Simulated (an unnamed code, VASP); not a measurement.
**Two plane-wave programs on Sc**

```
Sc
1.0
    -1.91721    1.91721    1.71760
     1.91721   -1.91721    1.71760
     1.91721    1.91721   -1.71760
Sc
1
Direct
  0.00000 0.00000 0.00000
```

Alike in both runs: task single point; functional r2SCAN; k mesh 18 × 18 × 18; occupations gaussian, width 0.15 eV; no spin polarisation.

|  | VASP | unnamed code |
| --- | --- | --- |
| version | VASP 6.6.1 | unnamed code |
| potentials or method | VASP PAW PBE potentials, release 64 (Sc_sv) | scalar-relativistic, plane waves, PAW |
| plane-wave cutoff (eV) | 520 | 500 |
| valence electrons in the cell | 11 | 11 |

|  | VASP | unnamed code | unnamed code less VASP |
| --- | --- | --- | --- |
| gap on the k mesh at the Fermi level (eV) | none | none | - |
| pressure (GPa) | -0.1 | -0.3 | -0.19 |
| traceless stress, the component that is largest in VASP (GPa) | 1.77 | 1.78 | +0.006 |

VASP's potentials were made for PBE, not for r2SCAN. A gap of «none» marks a metal or a gap that the smearing closes. With one functional, cell and mesh, what is left measures potentials, basis and numerics.
